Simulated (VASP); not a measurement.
# SiNi (Pnma) in VASP: single point with PBE

Aim: the single point of SiNi with PBE.

All numbers are computed with VASP 6.6.1; they aren't measurements. Logs are shortened: lines on timing, memory, paths and dates and some standing lists are left out, and cuts for length are marked.

## Step 1: The cell of the first run

The structure is orthorhombic, space group Pnma (No. 62). Conventional cell: a = 5.173 Å, b = 3.338 Å, c = 5.605 Å, α = 90.00°, β = 90.00°, γ = 90.00°. Within 3.0 Å of Si (site symmetry m) lie 6 Ni at 2.28 to 2.40 Å and 2 Si at 2.66 Å. Within 3.0 Å of Ni (site symmetry m) lie 6 Si at 2.28 to 2.40 Å and 4 Ni at 2.68 to 2.69 Å.

## Step 2: Single point, PBE

File INCAR:

```
SYSTEM = SiNi
PREC = Accurate
ENCUT = 600
EDIFF = 1E-6
ISMEAR = 0
SIGMA = 0.1
LREAL = .False.
LASPH = .True.
NELM = 120
ALGO = Normal
ISIF = 2
LWAVE = .False.
LCHARG = .False.
GGA = PE
NBANDS = 38
GGA_COMPAT = .False.
```

File KPOINTS:

```
Automatic mesh
0
Gamma
  8 10 6
  0 0 0
```

File POSCAR:

```
SiNi
1.0
    5.1731000000      0.0000000000      0.0000000000
    0.0000000000      3.3381000000      0.0000000000
    0.0000000000      0.0000000000      5.6049000000
Si Ni
4 4
Direct
    0.3214146136      0.7500000000      0.0828436259
    0.1785853864      0.2500000000      0.5828436259
    0.8214146136      0.7500000000      0.4171563741
    0.6785853864      0.2500000000      0.9171563741
    0.0083524220      0.2500000000      0.1878147538
    0.4916475780      0.7500000000      0.6878147538
    0.5083524220      0.2500000000      0.3121852462
    0.9916475780      0.7500000000      0.8121852462
```

Potentials or basis: VASP PAW PBE potentials, release 64 (Si, Ni).

On the command line:

```console
> cat potpaw_PBE.64/Si/POTCAR potpaw_PBE.64/Ni/POTCAR > POTCAR
> mpirun -np 1 vasp_std > vasp.out
```

OUTCAR:

```text
SYSTEM = SiNi
   PREC = Accurate
   ENCUT = 600
   EDIFF = 1E-6
   ISMEAR = 0
   LREAL = .False.
   LASPH = .True.
   NELM = 120
   ISIF = 2
   GGA = PE

 ion  position               nearest neighbor table
   1  0.321  0.750  0.083-   8 2.28   7 2.32   7 2.32   6 2.38   5 2.40   5 2.40   4 2.66   4 2.66

   2  0.179  0.250  0.583-   7 2.28   8 2.32   8 2.32   5 2.38   6 2.40   6 2.40   3 2.66   3 2.66

   3  0.821  0.750  0.417-   6 2.28   5 2.32   5 2.32   8 2.38   7 2.40   7 2.40   2 2.66   2 2.66

   4  0.679  0.250  0.917-   5 2.28   6 2.32   6 2.32   7 2.38   8 2.40   8 2.40   1 2.66   1 2.66

   5  0.008  0.250  0.188-   4 2.28   3 2.32   3 2.32   2 2.38   1 2.40   1 2.40   7 2.68   7 2.68
                             8 2.69   8 2.69
   6  0.492  0.750  0.688-   3 2.28   4 2.32   4 2.32   1 2.38   2 2.40   2 2.40   8 2.68   8 2.68
                             7 2.69   7 2.69
   7  0.508  0.250  0.312-   2 2.28   1 2.32   1 2.32   4 2.38   3 2.40   3 2.40   5 2.68   5 2.68
                             6 2.69   6 2.69
   8  0.992  0.750  0.812-   1 2.28   2 2.32   2 2.32   3 2.38   4 2.40   4 2.40   6 2.68   6 2.68
                             5 2.69   5 2.69

  LATTYP: Found a simple orthorhombic cell.
 ALAT       =     3.3381000000
 B/A-ratio  =     1.5497139091
 C/A-ratio  =     1.6790689314

  Lattice vectors:

 A1 = (   0.0000000000,  -3.3381000000,   0.0000000000)
 A2 = (   5.1731000000,   0.0000000000,   0.0000000000)
 A3 = (   0.0000000000,   0.0000000000,   5.6049000000)

Analysis of symmetry for initial positions (statically):
=====================================================================
 Subroutine PRICEL returns:
 Original cell was already a primitive cell.

 Routine SETGRP: Setting up the symmetry group for a
 simple orthorhombic supercell.

 Subroutine GETGRP returns: Found  8 space group operations
 (whereof  2 operations were pure point group operations)
 out of a pool of  8 trial point group operations.

The static configuration has the point symmetry S_2 .
 The point group associated with its full space group is D_2h.

Analysis of symmetry for dynamics (positions and initial velocities):
=====================================================================
 Subroutine PRICEL returns:
 Original cell was already a primitive cell.

 Routine SETGRP: Setting up the symmetry group for a
 simple orthorhombic supercell.

 Subroutine GETGRP returns: Found  8 space group operations
 (whereof  2 operations were pure point group operations)
 out of a pool of  8 trial point group operations.

The dynamic configuration has the point symmetry S_2 .
 The point group associated with its full space group is D_2h.

 Subroutine INISYM returns: Found  8 space group operations
 (whereof  2 operations are pure point group operations),
 and found     1 'primitive' translations

----------------------------------------------------------------------------------------

                                     Primitive cell

  volume of cell :      96.7872

  direct lattice vectors                    reciprocal lattice vectors
     5.173100000  0.000000000  0.000000000     0.193307688  0.000000000  0.000000000
     0.000000000  3.338100000  0.000000000     0.000000000  0.299571613  0.000000000
     0.000000000  0.000000000  5.604900000     0.000000000  0.000000000  0.178415315

  length of vectors
     5.173100000  3.338100000  5.604900000     0.193307688  0.299571613  0.178415315

  position of ions in fractional coordinates (direct lattice)
     0.321414614  0.750000000  0.082843626
     0.178585386  0.250000000  0.582843626
     0.821414614  0.750000000  0.417156374
     0.678585386  0.250000000  0.917156374
     0.008352422  0.250000000  0.187814754
     0.491647578  0.750000000  0.687814754
     0.508352422  0.250000000  0.312185246
     0.991647578  0.750000000  0.812185246

  ion indices of the primitive-cell ions
   primitive index   ion index
                 1           1
                 2           2
                 3           3
                 4           4
                 5           5
                 6           6
                 7           7
                 8           8

----------------------------------------------------------------------------------------

 KPOINTS: Automatic mesh

Automatic generation of k-mesh.
 Grid dimensions read from file:
 generate k-points for:    8   10    6

 Generating k-lattice:

  Cartesian coordinates                     Fractional coordinates (reciprocal lattice)
     0.024163461  0.000000000  0.000000000     0.125000000  0.000000000  0.000000000
     0.000000000  0.029957161  0.000000000     0.000000000  0.100000000  0.000000000
     0.000000000  0.000000000  0.029735886     0.000000000  0.000000000  0.166666667

  Length of vectors
     0.024163461  0.029957161  0.029735886

  Shift w.r.t. Gamma in fractional coordinates (k-lattice)
     0.000000000  0.000000000  0.000000000

 Subroutine IBZKPT returns following result:
 ===========================================

 Found    120 irreducible k-points:

 Following reciprocal coordinates:
            Coordinates               Weight
  0.000000  0.000000  0.000000      1.000000
  0.125000  0.000000  0.000000      2.000000
  0.250000  0.000000  0.000000      2.000000
  0.375000  0.000000  0.000000      2.000000
  0.500000  0.000000  0.000000      1.000000
  0.000000  0.100000  0.000000      2.000000
[... 16 lines left out ...]
  0.250000  0.400000  0.000000      4.000000
  0.375000  0.400000  0.000000      4.000000
 [... further k-points ...]
   k-points           NKPTS =    120   k-points in BZ     NKDIM =    120   number of bands    NBANDS=     38
   number of dos      NEDOS =    301   number of ions     NIONS =      8
   total plane-waves  NPLWV =  56448
   dimension x,y,z NGX =    42 NGY =   28 NGZ =   48
   dimension x,y,z NGXF=    84 NGYF=   56 NGZF=   96
   ions per type =               4   4
   NGX,Y,Z   is equivalent  to a cutoff of  13.50, 13.94, 14.24 a.u.
   NGXF,Y,Z  is equivalent  to a cutoff of  26.99, 27.89, 28.47 a.u.
 SYSTEM =  SiNi
   PREC   = accura    normal or accurate (medium, high low for compatibility)
   ISTART =      0    job   : 0-new  1-cont  2-samecut
   ICHARG =      2    charge: 1-file 2-atom 10-const
   ISPIN  =      1    spin polarized calculation?
   LNONCOLLINEAR =      F non collinear calculations
   LSORBIT =      F    spin-orbit coupling
   LASPH  =      T    aspherical Exc in radial PAW
   ENCUT  =  600.0 eV  44.10 Ry    6.64 a.u.  10.33  6.67 11.19*2*pi/ulx,y,z
   NELM   =    120;   NELMIN=  2; NELMDL= -5     # of ELM steps
   EDIFF  = 0.1E-05   stopping-criterion for ELM
   LREAL  =      F    real-space projection
   EDIFFG = 0.1E-04   stopping-criterion for IOM
   NSW    =      0    number of steps for IOM
   IBRION =     -1    ionic relax: 0-MD 1-quasi-New 2-CG
   NFREE  =      0    steps in history (QN), initial steepest desc. (CG)
   ISIF   =      2    stress and relaxation
   ISYM   =      2    0-nonsym 1-usesym 2-fastsym
   POTIM  = 0.5000    time-step for ionic-motion
   TEBEG  =    0.0;   TEEND  =   0.0 temperature during run
   PSTRESS=    0.0 pullay stress
   NELECT =      56.0000    total number of electrons
   NUPDOWN=      -1.0000    fix difference up-down
   EMIN   =  10.00;   EMAX   =-10.00  energy-range for DOS
   EFERMI =   0.00;   METHOD = LEGACY
   ISMEAR =     0;   SIGMA  =   0.10  broadening in eV -4-tet -1-fermi 0-gaus
   EFERMI_NEDOS =   21; number of points for ismear=-14 and -15
   IALGO  =     38    algorithm
   IMIX   =      4    mixing-type and parameters
     AMIX     =   0.40;   BMIX     =  1.00
     AMIX_MAG =   1.60;   BMIX_MAG =  1.00
  volume/ion in A,a.u.               =      12.10        81.64
  Fermi-wavevector in a.u.,A,eV,Ry     =   1.364158  2.577886 25.319466  1.860928
  Thomas-Fermi vector in A             =   2.490499
   LORBIT       =      0    0 simple, 1 ext, 2 COOP (PROOUT), +10 PAW based schemes
   GGA     = PE    functional components
   LHFCALC =     F    Hartree Fock is set to
   AEXX    =    0.0000 exact exchange contribution
   IVDW    =     0    specifies the selected vdW correction
   LEPSILON=     F    determine dielectric tensor
   LRPA    =     F    only Hartree local field effects (RPA)
 non-spin polarized calculation
 Gauss-broadening in eV      SIGMA  =   0.10
  energy-cutoff  :      600.00
  volume of cell :       96.79
 maximum number of plane-waves:      3260
 NGX is ok and might be reduce to    42

 number of electron      55.9999999 magnetization

 Free energy of the ion-electron system (eV)
  ---------------------------------------------------
  ext. energy  EPLUGINS =         0.00000000
  ---------------------------------------------------
  free energy    TOTEN  =       -47.59996890 eV

  energy without entropy =      -47.59014858  energy(sigma->0) =      -47.59505874

 E-fermi :  10.4637     XC(G=0): -12.2176

 val. band max:       10.4548880780   @ k =   0.3750   0.2000   0.1667
 cond. band min:      10.4668208201   @ k =   0.2500   0.0000   0.1667
 fundamental gap:      0.0119327420
 Fermi energy:        10.4637403019

 k-point     1 :       0.0000    0.0000    0.0000
  band No.  band energies     occupation
      1      -2.5635      2.00000
      2       0.7428      2.00000
      3       2.0937      2.00000
      4       2.5954      2.00000
      5       3.9308      2.00000
      6       4.4015      2.00000
[... 30 lines left out ...]
     37      16.8588      0.00000
     38      17.1823      0.00000

 k-point     2 :       0.1250    0.0000    0.0000
  band No.  band energies     occupation
      1      -2.4802      2.00000
      2       0.5746      2.00000
      3       2.1500      2.00000
      4       2.3044      2.00000
      5       4.2751      2.00000
      6       4.4694      2.00000
[... 30 lines left out ...]
     37      16.6212      0.00000
     38      16.8722      0.00000

 k-point     3 :       0.2500    0.0000    0.0000
  band No.  band energies     occupation
      1      -2.2325      2.00000
      2       0.0586      2.00000
      3       2.1155      2.00000
      4       2.2937      2.00000
      5       4.0001      2.00000
      6       5.0158      2.00000
[... 30 lines left out ...]
     37      15.7418      0.00000
     38      16.8566      0.00000

 k-point     4 :       0.3750    0.0000    0.0000
  band No.  band energies     occupation
      1      -1.8275      2.00000
      2      -0.6245      2.00000
      3       2.1963      2.00000
      4       2.4188      2.00000
      5       3.8172      2.00000
      6       4.4482      2.00000
[... 30 lines left out ...]
     37      15.7453      0.00000
     38      16.6963      0.00000
[... 703 lines left out ...]
      4       3.0643      2.00000
      5       4.4755      2.00000
      6       4.7832      2.00000
[... 30 lines left out ...]
     37      14.6534      0.00000
     38      15.8012      0.00000

 k-point    23 :       0.2500    0.4000    0.0000
  band No.  band energies     occupation
      1      -0.2212      2.00000
      2       1.7215      2.00000
      3       1.9506      2.00000
      4       2.9061      2.00000
      5       4.6197      2.00000
      6       4.6524      2.00000
[... 30 lines left out ...]
     37      15.6532      0.00000
     38      17.0457      0.00000

 k-point    24 :       0.3750    0.4000    0.0000
  band No.  band energies     occupation
      1       0.1386      2.00000
      2       1.1685      2.00000
      3       2.1857      2.00000
      4       2.7126      2.00000
      5       4.5422      2.00000
      6       4.7486      2.00000
[... 30 lines left out ...]
     37      16.3191      0.00000
     38      16.9158      0.00000

 [... further k-points ...]

------------------------ aborting loop because EDIFF is reached ----------------------------------------

  FORCE on cell =-STRESS in cart. coord.  units (eV):
  Direction    XX          YY          ZZ          XY          YZ          ZX
  --------------------------------------------------------------------------------------
  -------------------------------------------------------------------------------------
  Total        0.7280595      1.2113342      1.1320271      0.0000000      0.0000000      0.0000000
  in kB       12.0520073     20.0519430     18.7391248      0.0000000      0.0000000      0.0000000
  external PRESSURE =      16.9476917 kB  Pullay stress =       0.0000000 kB

 VOLUME and BASIS-vectors are now :
 -----------------------------------------------------------------------------
  energy-cutoff  :      600.00
  volume of cell :       96.79
      direct lattice vectors                 reciprocal lattice vectors
     5.173100000  0.000000000  0.000000000     0.193307688  0.000000000  0.000000000
     0.000000000  3.338100000  0.000000000     0.000000000  0.299571613  0.000000000
     0.000000000  0.000000000  5.604900000     0.000000000  0.000000000  0.178415315

 POSITION                                       TOTAL-FORCE (eV/Angst)
 -----------------------------------------------------------------------------------
      1.66271      2.50357      0.46433        -0.000747      0.000000      0.002350
      0.92384      0.83452      3.26678         0.000747      0.000000      0.002350
      4.24926      2.50357      2.33812        -0.000747      0.000000     -0.002350
      3.51039      0.83452      5.14057         0.000747      0.000000     -0.002350
      0.04321      0.83452      1.05268         0.010228      0.000000     -0.001945
      2.54334      2.50357      3.85513        -0.010228      0.000000     -0.001945
      2.62976      0.83452      1.74977         0.010228      0.000000      0.001945
      5.12989      2.50357      4.55222        -0.010228     -0.000000      0.001945
 -----------------------------------------------------------------------------------
    total drift:                                0.000000     -0.000000      0.000000

  FREE ENERGIE OF THE ION-ELECTRON SYSTEM (eV)
  ---------------------------------------------------
  free  energy   TOTEN  =       -47.5999688951 eV

  energy  without entropy=      -47.5901485811  energy(sigma->0) =      -47.59505874
```

It took 13 min on 1 thread of Oxide Virtual Turin-like, shared host; peak memory 0.47 GiB.

What came out:

| Quantity | Value |
| --- | --- |
| Free energy | -47.6000 eV |
| Pressure | 1.7 GPa |
| Largest force | 0.010 eV/Å |
| Band gap on the k mesh | zero (bands 28 and 29 overlap by 1.73 eV) |

Forces on the atoms (eV/Å):
```
Si  -0.001  0.000  0.002
Si   0.001  0.000  0.002
Si  -0.001  0.000 -0.002
Si   0.001  0.000 -0.002
Ni   0.010  0.000 -0.002
Ni  -0.010  0.000 -0.002
Ni   0.010  0.000  0.002
Ni  -0.010  0.000  0.002
```
